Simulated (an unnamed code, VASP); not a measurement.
# Cl in VASP and in the unnamed code

Contents of INCAR:

```
PREC = Accurate
ENCUT = 600
EDIFF = 1E-6
ISMEAR = -1
SIGMA = 0.05
LREAL = False
LASPH = True
NELM = 100
ALGO = Normal
ISIF = 3
LWAVE = False
LCHARG = False
GGA = RP
IBRION = 2
NSW = 80
EDIFFG = -0.01
```

The input KPOINTS:

```
Automatic mesh
0
Gamma
  5 5 2
```

POSCAR

```
Cl
1.0
    3.0726500000     -2.1977000000      0.0000000000
    3.0726500000      2.1977000000      0.0000000000
    0.0000000000      0.0000000000      8.1537000000
Cl
4
Direct
    0.8763000000      0.1237000000      0.1025000000
    0.6237000000      0.3763000000      0.6025000000
    0.1237000000      0.8763000000      0.8975000000
    0.3763000000      0.6237000000      0.3975000000
```

Input for the unnamed code:

```yaml
crystal:
  lattice:
    - [3.07265, -2.1977, 0.0]
    - [3.07265, 2.1977, 0.0]
    - [0.0, 0.0, 8.1537]
  atoms:
    - { symbol: Cl, position: [0.8763, 0.1237, 0.1025] }
    - { symbol: Cl, position: [0.6237, 0.3763, 0.6025] }
    - { symbol: Cl, position: [0.1237, 0.8763, 0.8975] }
    - { symbol: Cl, position: [0.3763, 0.6237, 0.3975] }
hamiltonian:
  xc: rpbe
  pseudopotentials:
    kind: paw
    paw:
      Cl: "pseudopotentials/Cl.paw"
basis:
  ecutwfc: 420
  fft_grid_basis: typed
kpoints:
  mp_grid: { grid: [5, 5, 2], shift: [0, 0, 0] }
magnetization:
  spin_polarized: false
scf:
  occupations: { method: fermi_dirac, width: 0.05 }
relax:
  max_steps: 60
  f_tol: 0.01
  cell: {}
```

Alike in both runs: task relaxation of cell and atoms; functional RPBE; k mesh 5 × 5 × 2; occupations fermi-dirac, width 0.05 eV; no spin polarisation.

|  | VASP | unnamed code |
| --- | --- | --- |
| version | VASP 6.6.1 | unnamed code |
| potentials or method | VASP PAW PBE potentials, release 64 (Cl), cutoff 600 eV | plane waves (420 eV) with PAW, scalar-relativistic |
| valence electrons in the cell | 28 | 28 |

```csv
,VASP,unnamed code,unnamed code less VASP
relaxed volume (Å³/atom),47.37,49.97,+2.593
relaxed length of the cell vector where the two differ most in proportion (Å),9.053,9.335,+0.2821
```

VASP's potentials were made for PBE, not for RPBE. One of these differences is far larger than is usual between the two programs; its cause wasn't traced.

Noted on VASP's run: the volume moved by over 15 %.

Time and hardware:

- unnamed code: 15 s of wall time on 2 threads of an Arm Neoverse V1.

Each time is that of a single run on a host shared with other jobs, which can slow it. The unnamed code's time covers its whole relaxation, of 14 steps. The unnamed code was a development build.
